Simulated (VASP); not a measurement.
# Ge (P6_3mc) in VASP: settings compared

The runs below take Ge through single point, with r2SCAN, PBE-based screened hybrid with 40 % exact exchange.

Program: VASP 6.6.1. These are calculated values, not measurements. Logs are shortened: lines on timing, memory, paths and dates and some standing lists are left out, and cuts for length are marked.

### Step 1. The cell of the first run

It takes space group P6_3mc (No. 186, hexagonal). Conventional cell: a = 4.050 Å, b = 4.050 Å, c = 10.993 Å, α = 90.00°, β = 90.00°, γ = 120.00°. Within 3.2 Å of Ge (site symmetry 3m) lie 3 Ge at 2.44 Å. Ge (site symmetry 3m) has 3 Ge at 2.44 Å within 3.2 Å.

### Step 2. Single point, r2SCAN

POSCAR

```
Ge
1.0
    4.0504045371      0.0000000000      0.0000000000
   -2.0252022685      3.5077532247      0.0000000000
    0.0000000000      0.0000000000     10.9933590000
Ge
4
Direct
    0.6666666667      0.3333333333      0.4148480000
    0.3333333333      0.6666666667      0.9148480000
    0.0000000000      0.0000000000      0.4774520000
    0.0000000000      0.0000000000      0.9774520000
```

INCAR.step1

```
  ALGO = Normal
  EDIFF = 1E-4
  ENCUT = 520
  GGA = PE
  ISMEAR = -1
  LASPH = True
  LCHARG = False
  LREAL = False
  LWAVE = True
  NBANDS = 36
  NELM = 100
  PREC = Accurate
  SIGMA = 0.05
```

INCAR.step2

```
  ALGO = Normal
  EDIFF = 1E-6
  ENCUT = 520
  ISIF = 2
  ISMEAR = -1
  ISTART = 1
  LASPH = True
  LCHARG = True
  LELF = True
  LMIXTAU = True
  LREAL = False
  LVHAR = True
  LWAVE = False
  METAGGA = R2SCAN
  NBANDS = 36
  NELM = 100
  PREC = Accurate
  SIGMA = 0.05
```

KPOINTS

```
k-points
0
Gamma
  8 8 3
```

Potentials or basis: VASP PAW PBE potentials, release 64 (Ge_d).

Run with:

```bash
cat potpaw_PBE.64/Ge_d/POTCAR > POTCAR
cp INCAR.step1 INCAR
mpirun -np 1 vasp_std > vasp.out
cp INCAR.step2 INCAR
mpirun -np 1 vasp_std > vasp.out
```

OUTCAR:

```text
EDIFF = 1E-6
   ENCUT = 520
   ISIF = 2
   ISMEAR = -1
   ISTART = 1
   LASPH = True
   LREAL = False
   METAGGA = R2SCAN
   NELM = 100
   PREC = Accurate

 ion  position               nearest neighbor table
   1  0.667  0.333  0.415-   3 2.44   3 2.44   3 2.44
   2  0.333  0.667  0.915-   4 2.44   4 2.44   4 2.44
   3  0.000  0.000  0.477-   1 2.44   1 2.44   1 2.44
   4  0.000  0.000  0.977-   2 2.44   2 2.44   2 2.44

  LATTYP: Found a hexagonal cell.
 ALAT       =     4.0504045371
 C/A-ratio  =     2.7141385260

  Lattice vectors:

 A1 = (   4.0504045371,   0.0000000000,   0.0000000000)
 A2 = (  -2.0252022685,   3.5077532247,   0.0000000000)
 A3 = (   0.0000000000,   0.0000000000,  10.9933590000)

Analysis of symmetry for initial positions (statically):
=====================================================================
 Subroutine PRICEL returns:
 Original cell was already a primitive cell.

 Routine SETGRP: Setting up the symmetry group for a
 hexagonal supercell.

 Subroutine GETGRP returns: Found 12 space group operations
 (whereof  6 operations were pure point group operations)
 out of a pool of 24 trial point group operations.

The static configuration has the point symmetry C_3v.
 The point group associated with its full space group is C_6v.

Analysis of symmetry for dynamics (positions and initial velocities):
=====================================================================
 Subroutine PRICEL returns:
 Original cell was already a primitive cell.

 Routine SETGRP: Setting up the symmetry group for a
 hexagonal supercell.

 Subroutine GETGRP returns: Found 12 space group operations
 (whereof  6 operations were pure point group operations)
 out of a pool of 24 trial point group operations.

The dynamic configuration has the point symmetry C_3v.
 The point group associated with its full space group is C_6v.

 Subroutine INISYM returns: Found 12 space group operations
 (whereof  6 operations are pure point group operations),
 and found     1 'primitive' translations

----------------------------------------------------------------------------------------

                                     Primitive cell

  volume of cell :     156.1917

  direct lattice vectors                    reciprocal lattice vectors
     4.050404537  0.000000000  0.000000000     0.246888920  0.142541384  0.000000000
    -2.025202269  3.507753225  0.000000000     0.000000000  0.285082768  0.000000000
     0.000000000  0.000000000 10.993359000     0.000000000  0.000000000  0.090964008

  length of vectors
     4.050404537  4.050404537 10.993359000     0.285082768  0.285082768  0.090964008

  position of ions in fractional coordinates (direct lattice)
     0.666666667  0.333333333  0.414848000
     0.333333333  0.666666667  0.914848000
     0.000000000  0.000000000  0.477452000
     0.000000000  0.000000000  0.977452000

  ion indices of the primitive-cell ions
   primitive index   ion index
                 1           1
                 2           2
                 3           3
                 4           4

----------------------------------------------------------------------------------------

 KPOINTS: k-points

Automatic generation of k-mesh.
 Grid dimensions read from file:
 generate k-points for:    8    8    3

 Generating k-lattice:

  Cartesian coordinates                     Fractional coordinates (reciprocal lattice)
     0.030861115  0.017817673  0.000000000     0.125000000  0.000000000  0.000000000
     0.000000000  0.035635346  0.000000000     0.000000000  0.125000000  0.000000000
     0.000000000  0.000000000  0.030321336     0.000000000  0.000000000  0.333333333

  Length of vectors
     0.035635346  0.035635346  0.030321336

  Shift w.r.t. Gamma in fractional coordinates (k-lattice)
     0.000000000  0.000000000  0.000000000

 Subroutine IBZKPT returns following result:
 ===========================================

 Found     20 irreducible k-points:

 Following reciprocal coordinates:
            Coordinates               Weight
  0.000000  0.000000  0.000000      1.000000
  0.125000 -0.000000  0.000000      6.000000
  0.250000 -0.000000  0.000000      6.000000
  0.375000 -0.000000  0.000000      6.000000
  0.500000 -0.000000  0.000000      3.000000
  0.125000  0.125000  0.000000      6.000000
[... 12 lines left out ...]
  0.250000  0.250000  0.333333     12.000000
  0.375000  0.250000  0.333333     12.000000
   k-points           NKPTS =     20   k-points in BZ     NKDIM =     20   number of bands    NBANDS=     36
   number of dos      NEDOS =    301   number of ions     NIONS =      4
   total plane-waves  NPLWV =  75600
   dimension x,y,z NGX =    30 NGY =   30 NGZ =   84
   dimension x,y,z NGXF=    60 NGYF=   60 NGZF=  168
   ions per type =               4
   NGX,Y,Z   is equivalent  to a cutoff of  12.31, 12.31, 12.70 a.u.
   NGXF,Y,Z  is equivalent  to a cutoff of  24.63, 24.63, 25.41 a.u.
 SYSTEM =  unknown system
   PREC   = accura    normal or accurate (medium, high low for compatibility)
   ISTART =      1    job   : 0-new  1-cont  2-samecut
   ICHARG =      0    charge: 1-file 2-atom 10-const
   ISPIN  =      1    spin polarized calculation?
   LNONCOLLINEAR =      F non collinear calculations
   LSORBIT =      F    spin-orbit coupling
   LASPH  =      T    aspherical Exc in radial PAW
   ENCUT  =  520.0 eV  38.22 Ry    6.18 a.u.   7.53  7.53 20.44*2*pi/ulx,y,z
   NELM   =    100;   NELMIN=  2; NELMDL=  0     # of ELM steps
   EDIFF  = 0.1E-05   stopping-criterion for ELM
   LREAL  =      F    real-space projection
   EDIFFG = 0.1E-04   stopping-criterion for IOM
   NSW    =      0    number of steps for IOM
   IBRION =     -1    ionic relax: 0-MD 1-quasi-New 2-CG
   NFREE  =      0    steps in history (QN), initial steepest desc. (CG)
   ISIF   =      2    stress and relaxation
   ISYM   =      2    0-nonsym 1-usesym 2-fastsym
   POTIM  = 0.5000    time-step for ionic-motion
   TEBEG  =    0.0;   TEEND  =   0.0 temperature during run
   PSTRESS=    0.0 pullay stress
   NELECT =      56.0000    total number of electrons
   NUPDOWN=      -1.0000    fix difference up-down
   EMIN   =  10.00;   EMAX   =-10.00  energy-range for DOS
   EFERMI =   0.00;   METHOD = LEGACY
   ISMEAR =    -1;   SIGMA  =   0.05  broadening in eV -4-tet -1-fermi 0-gaus
   EFERMI_NEDOS =   21; number of points for ismear=-14 and -15
   IALGO  =     38    algorithm
   IMIX   =      4    mixing-type and parameters
     AMIX     =   0.40;   BMIX     =  1.00
     AMIX_MAG =   1.60;   BMIX_MAG =  1.00
  volume/ion in A,a.u.               =      39.05       263.51
  Fermi-wavevector in a.u.,A,eV,Ry     =   1.163014  2.197778 18.403257  1.352601
  Thomas-Fermi vector in A             =   2.299568
   LORBIT       =      0    0 simple, 1 ext, 2 COOP (PROOUT), +10 PAW based schemes
   METAGGA = R2SCAN    functional components
   LHFCALC =     F    Hartree Fock is set to
   AEXX    =    0.0000 exact exchange contribution
   IVDW    =     0    specifies the selected vdW correction
   LEPSILON=     F    determine dielectric tensor
   LRPA    =     F    only Hartree local field effects (RPA)
 non-spin polarized calculation
  energy-cutoff  :      520.00
  volume of cell :      156.19
 maximum number of plane-waves:      4233
   NGX = 15   NGY = 15   NGZ = 41

 number of electron      55.9999985 magnetization

 Free energy of the ion-electron system (eV)
  ---------------------------------------------------
  ext. energy  EPLUGINS =         0.00000000
  ---------------------------------------------------
  free energy    TOTEN  =       -53.21244650 eV

  energy without entropy =      -53.21232582  energy(sigma->0) =      -53.21238616

 E-fermi :   0.6355     XC(G=0):  -7.7762

 val. band max:        0.2940276143   @ k =   0.3750   0.2500   0.0000
 cond. band min:       1.0158884727   @ k =   0.3750   0.2500   0.3333
 fundamental gap:      0.7218608583
 Fermi energy:         0.6354551460

 k-point     1 :       0.0000    0.0000    0.0000
  band No.  band energies     occupation
      1     -24.5711      2.00000
      2     -24.5711      2.00000
      3     -24.5711      2.00000
      4     -24.5710      2.00000
      5     -24.5196      2.00000
      6     -24.5196      2.00000
[... 28 lines left out ...]
     35       4.7304      0.00000
     36       4.7305      0.00000

 k-point     2 :       0.1250   -0.0000    0.0000
  band No.  band energies     occupation
      1     -24.5788      2.00000
      2     -24.5788      2.00000
      3     -24.5768      2.00000
      4     -24.5768      2.00000
      5     -24.5340      2.00000
      6     -24.5340      2.00000
[... 28 lines left out ...]
     35       5.3354      0.00000
     36       5.3718      0.00000

 k-point     3 :       0.2500   -0.0000    0.0000
  band No.  band energies     occupation
      1     -24.5887      2.00000
      2     -24.5886      2.00000
      3     -24.5854      2.00000
      4     -24.5854      2.00000
      5     -24.5486      2.00000
      6     -24.5485      2.00000
[... 28 lines left out ...]
     35       6.6681      0.00000
     36       6.7778      0.00000

 k-point     4 :       0.3750   -0.0000    0.0000
  band No.  band energies     occupation
      1     -24.5903      2.00000
      2     -24.5903      2.00000
      3     -24.5899      2.00000
      4     -24.5898      2.00000
      5     -24.5637      2.00000
      6     -24.5636      2.00000
[... 28 lines left out ...]
     35       7.5067      0.00000
     36       7.9241      0.00000

 k-point     5 :       0.5000   -0.0000    0.0000
  band No.  band energies     occupation
      1     -24.5917      2.00000
      2     -24.5917      2.00000
      3     -24.5855      2.00000
      4     -24.5855      2.00000
      5     -24.5735      2.00000
      6     -24.5735      2.00000
[... 499 lines left out ...]
 k-point    18 :       0.3750    0.1250    0.3333
  band No.  band energies     occupation
      1     -24.6017      2.00000
      2     -24.6017      2.00000
      3     -24.5828      2.00000
      4     -24.5828      2.00000
      5     -24.5710      2.00000
      6     -24.5710      2.00000
[... 28 lines left out ...]
     35       6.9446      0.00000
     36       7.7492      0.00000

 k-point    19 :       0.2500    0.2500    0.3333
  band No.  band energies     occupation
      1     -24.6081      2.00000
      2     -24.6081      2.00000
      3     -24.5825      2.00000
      4     -24.5825      2.00000
      5     -24.5691      2.00000
      6     -24.5691      2.00000
[... 28 lines left out ...]
     35       6.1116      0.00000
     36       6.3539      0.00000

 k-point    20 :       0.3750    0.2500    0.3333
  band No.  band energies     occupation
      1     -24.6130      2.00000
      2     -24.6130      2.00000
      3     -24.5788      2.00000
      4     -24.5787      2.00000
      5     -24.5751      2.00000
      6     -24.5751      2.00000
[... 28 lines left out ...]
     35       7.3705      0.00000
     36       7.7369      0.00000

------------------------ aborting loop because EDIFF is reached ----------------------------------------

  FORCE on cell =-STRESS in cart. coord.  units (eV):
  Direction    XX          YY          ZZ          XY          YZ          ZX
  --------------------------------------------------------------------------------------
  -------------------------------------------------------------------------------------
  Total       -2.1870605     -2.1870605     -0.8614259     -0.0000000     -0.0000000      0.0000000
  in kB      -22.4343528    -22.4343528     -8.8363044     -0.0000000     -0.0000000      0.0000000
  external PRESSURE =     -17.9016700 kB  Pullay stress =       0.0000000 kB

 VOLUME and BASIS-vectors are now :
 -----------------------------------------------------------------------------
  energy-cutoff  :      520.00
  volume of cell :      156.19
      direct lattice vectors                 reciprocal lattice vectors
     4.050404537  0.000000000  0.000000000     0.246888920  0.142541384  0.000000000
    -2.025202269  3.507753225  0.000000000     0.000000000  0.285082768  0.000000000
     0.000000000  0.000000000 10.993359000     0.000000000  0.000000000  0.090964008

 POSITION                                       TOTAL-FORCE (eV/Angst)
 -----------------------------------------------------------------------------------
      2.02520      1.16925      4.56057         0.000000     -0.000000      0.243052
     -0.00000      2.33850     10.05725        -0.000000      0.000000      0.243052
      0.00000      0.00000      5.24880         0.000000     -0.000000     -0.243052
      0.00000      0.00000     10.74548        -0.000000      0.000000     -0.243052
 -----------------------------------------------------------------------------------
    total drift:                               -0.000000     -0.000000      0.005719

  FREE ENERGIE OF THE ION-ELECTRON SYSTEM (eV)
  ---------------------------------------------------
  free  energy   TOTEN  =       -53.2124465025 eV

  energy  without entropy=      -53.2123258247  energy(sigma->0) =      -53.21238616
```

Wall time 3.3 min (1 thread of Intel Xeon 6975P-C (Granite Rapids), shared host); peak memory 0.32 GiB.

What came out:

```
Free energy            : -53.2124 eV
Pressure               : -1.8 GPa
Largest force          : 0.243 eV/Å
Band gap on the k mesh : 0.72 eV (least direct gap 0.73 eV)
```

Forces in eV/Å, atoms in the order of the input:
```
Ge   0.000  0.000  0.243
Ge   0.000  0.000  0.243
Ge   0.000  0.000 -0.243
Ge   0.000  0.000 -0.243
```

Stress tensor (GPa, compression positive):
```
-2.24  0.00  0.00
 0.00 -2.24  0.00
 0.00  0.00 -0.88
```

Caveat: the PAW data sets were made with another functional, which shifts forces and pressure a little. A k mesh can miss the band edges.

### Step 3. Single point, PBE-based screened hybrid with 40 % exact exchange

POSCAR is that of step 2.

INCAR.step1

```
SYSTEM = Ge
ALGO = Normal ; EDIFF = 1E-5
ENCUT = 520 ; GGA = PE
ISIF = 2 ; ISMEAR = -1
KPAR = 4 ; LASPH = .TRUE.
LCHARG = .FALSE. ; LREAL = .FALSE.
LWAVE = .TRUE. ; NBANDS = 36
NELM = 80 ; PREC = Accurate
SIGMA = 0.05
```

INCAR.step2

```
SYSTEM = Ge
AEXX = 0.4 ; ALGO = Normal
EDIFF = 1E-6 ; ENCUT = 520
GGA = PE ; HFSCREEN = 0.2
ISIF = 2 ; ISMEAR = -1
ISTART = 1 ; KPAR = 4
LASPH = .TRUE. ; LCHARG = .FALSE.
LHFCALC = .TRUE. ; LREAL = .FALSE.
LWAVE = .FALSE. ; NBANDS = 36
NELM = 80 ; PREC = Accurate
PRECFOCK = Normal ; SIGMA = 0.05
```

KPOINTS

```
k-points
0
G
  4 4 2
  0 0 0
```

Potentials or basis: VASP PAW PBE potentials, release 64 (Ge_d).

Run with:

```bash
cat potpaw_PBE.64/Ge_d/POTCAR > POTCAR
cp INCAR.step1 INCAR
mpirun -np 4 vasp_std > vasp.out
cp INCAR.step2 INCAR
mpirun -np 4 vasp_std > vasp.out
```

Run time: 24 min. Hardware: 4 MPI ranks of Oxide Virtual Turin-like, shared host; peak memory 0.4 GiB.

It converged, with:

```yaml
Free_energy: -20.9750 eV
Pressure: -2.2 GPa
Largest_force: 0.327 eV/Å
Band_gap_on_the_k_mesh: 1.91 eV (least direct gap 2.23 eV)
```

Forces in eV/Å, atoms in the order of the input:
```
Ge   0.000  0.000  0.327
Ge   0.000  0.000  0.327
Ge   0.000  0.000 -0.327
Ge   0.000  0.000 -0.327
```

Stress tensor (GPa, compression positive):
```
-2.91  0.00  0.00
 0.00 -2.91  0.00
 0.00  0.00 -0.71
```

Levels at points of the mesh, in eV from the valence-band top:
```
           k point  band 25  band 26  band 27  band 28  band 29  band 30  band 31  band 32
(0.00, 0.00, 0.00)    -0.05    -0.05    -0.04    -0.04     2.22     2.39     3.10     5.65
(0.50, 0.00, 0.00)    -1.77    -1.74    -0.56    -0.32     1.91     2.19     3.23     3.30
(0.00, 0.00, 0.50)    -0.04    -0.04    -0.04    -0.04     2.25     2.25     4.25     4.25
(0.50, 0.00, 0.50)    -1.75    -1.75    -0.43    -0.43     1.99     1.99     3.27     3.27
```

Caveat: the k points lie up to 0.45 Å⁻¹ apart; the PAW data sets were made with another functional, which shifts forces and pressure a little. A k mesh can miss the band edges.
